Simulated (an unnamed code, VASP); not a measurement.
Two plane-wave programs on In5Bi7Te5Se7

```
Se In Te Bi
1.0
    -6.36936   -6.44523   -0.04964
     0.04970    6.44513    6.36937
    -6.28235    6.30676   -6.28252
Se In Te Bi
7 5 5 7
Cartesian
  -6.4836 6.5966 -3.1378
  -9.3464 -0.1952 0.1479
  -3.1637 3.2091 3.1531
  -6.3704 0.1264 3.0176
  -9.4542 6.5954 -0.1679
  -6.1686 -0.1955 -3.0289
  -3.2988 0.1267 -0.0537
  -6.3899 -6.3698 -0.0735
  -9.3832 -0.0994 -3.0652
  -6.2995 2.8344 -3.1604
  -9.4769 2.8354 0.0175
  -6.2748 6.4085 0.0405
  -9.5594 3.2478 -3.2429
  -6.3109 3.1712 0.0057
  -6.2547 9.6490 0.0620
  -9.4430 -3.3760 -3.1260
  -6.3503 -3.1473 -0.0336
  -3.0833 3.1097 6.2947
  -6.2850 -0.0378 0.0316
  -3.1840 3.1342 0.0596
  -9.3570 6.4398 -3.0402
  -0.0219 3.1106 3.2334
  -6.2574 3.1345 3.1326
  -3.0858 6.3214 3.2314
```

Alike in both runs: functional PBE; k mesh 3 × 3 × 2; occupations gaussian, width 0.1 eV; no spin polarisation.

The unnamed code relaxed the structure, and its values are those at the end. VASP's run is a single point on that final structure, the one shown.

```csv
,VASP,unnamed code
version,VASP 6.6.1,unnamed code
potentials or method,"VASP PAW PBE potentials, release 64 (Se, In_d, Te, Bi_d)","scalar-relativistic, plane waves, PAW"
plane-wave cutoff (eV),520,420
valence electrons in the cell,242,362
```

```csv
,VASP,unnamed code,unnamed code less VASP
gap on the k mesh at the Fermi level (eV),none,none,-
pressure (GPa),0.0,0.0,+0.01
rms of the force components (eV/Å),0.015,0.012,-0.0027
```

A gap of «none» marks a metal or a gap that the smearing closes. VASP's potentials hold 242 valence electrons a cell and the unnamed code's 362, so a difference there can come from the potentials and not from the codes.

Spin-orbit coupling is off throughout.

Cost of the runs:

- unnamed code: 284 s of wall time on 4 threads of an Intel Xeon 6975P-C (Granite Rapids), started by `dft run input.yaml --threads 4 --pin off --max-ram 9216MiB --backend cpu --events-out ev --progress --plain --runs-dir out`.

Each run was timed once on a host shared with other jobs, which can slow it. The unnamed code's time covers its whole relaxation, of 8 steps. The unnamed code was a development build.
